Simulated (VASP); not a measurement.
Set up this calculation in VASP 6.6.1, as the native input.

```yaml
Task: single point
Functional: PBE
Dispersion: D4
Potentials_or_basis: VASP PAW PBE potentials, release 64 (Si, C)
Cutoff: 520 eV
k_mesh: 6 × 6 × 1
Occupations: gaussian, width 0.04 eV
Spin: no spin polarisation
Dipole_correction: yes
Further_INCAR_settings: ALGO = Normal; EDIFF = 1e-06; NBANDS = 26; NELMDL = -8
```

The structure of SiC lies in POSCAR:

```
SiC
1.0
    6.2057346749      0.0000000000      0.0000000000
   -3.1028673374      5.3743238776      0.0000000000
    0.0000000000      0.0000000000     19.6000000000
Si C
4 4
Direct
    0.1666666667      0.3333333333      0.3796230950
    0.1680590986      0.8338635770      0.3796066127
    0.6673053731      0.3332246825      0.3782877839
    0.6671984774      0.8324749889      0.3796045763
    0.3339983322      0.1676861205      0.3780728177
    0.3339776830      0.6665577751      0.3793649644
    0.8328400994      0.1654557933      0.3780706999
    0.8350794553      0.6665313897      0.3780533208
```

One way to write it, as run:

INCAR

```
PREC = Accurate
ENCUT = 520
EDIFF = 1E-6
ISMEAR = 0
SIGMA = 0.04
LREAL = False
LASPH = True
NELM = 120
ALGO = Normal
ISIF = 2
LWAVE = False
LCHARG = True
LDIPOL = True
IDIPOL = 3
DIPOL = 0.5 0.5 0.379
GGA = PE
IVDW = 13
LELF = True
LVHAR = True
LVACPOTAV = True
NBANDS = 26
GGA_COMPAT = False
NELMDL = -8
```

KPOINTS

```
regular mesh
0
Gamma
  6 6 1
```

Potentials or basis: VASP PAW PBE potentials, release 64 (Si, C).

Run with:

```sh
$ cat potpaw_PBE.64/Si/POTCAR potpaw_PBE.64/C/POTCAR > POTCAR
$ mpirun -np 1 vasp_std > vasp.out
```

It gave:

* Largest force: 0.154 eV/Å
* Band gap on the k mesh: 2.52 eV
* Dispersion energy per atom: -0.157 eV

Wall time 15 min on 1 thread of Oxide Virtual Turin-like Processor, with other jobs on the host, peak memory 0.81 GiB.
